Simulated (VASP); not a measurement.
## Ti: single point with PBEsol+D3(BJ)

The system is Ti.

```xyz
2
Lattice="2.9500 0.0000 0.0000 -1.4750 2.5548 0.0000 0.0000 0.0000 4.6800" Properties=species:S:1:pos:R:3 pbc="T T T"
Ti    1.4750    0.8516    3.5100
Ti    0.0000    1.7032    1.1700
```

- Program: VASP 6.6.1
- Task: single point
- Functional: PBEsol
- Dispersion: D3(BJ)
- Potentials or basis: VASP PAW PBE potentials, release 64 (Ti_sv)
- Cutoff: 520 eV
- k mesh: 10 × 10 × 6
- Occupations: methfessel-paxton, width 0.1 eV
- Spin: no spin polarisation
- Dipole correction: no
- k mesh for the DOS: 15 × 15 × 9
- Occupations for the DOS: tetrahedron
- Further INCAR settings: ALGO = Normal; EDIFF = 1e-06

- Valence electrons inside the program's atomic spheres: Ti 10.24
- Dispersion energy per atom: -0.591 eV

Levels at points of the mesh, in eV from the Fermi level:
| k point | band 9 | band 10 | band 11 | band 12 | band 13 | band 14 | band 15 | band 16 |
| --- | --- | --- | --- | --- | --- | --- | --- | --- |
| (0.00, 0.00, 0.00) | -6.19 | -2.68 | 0.71 | 0.75 | 0.75 | 0.84 | 1.23 | 1.23 |

It took 57 s on 1 thread of Intel(R) Xeon(R) Platinum 8259CL CPU @ 2.50GHz (Skylake/Cascade Lake), on a shared host, peak memory 0.2 GiB.
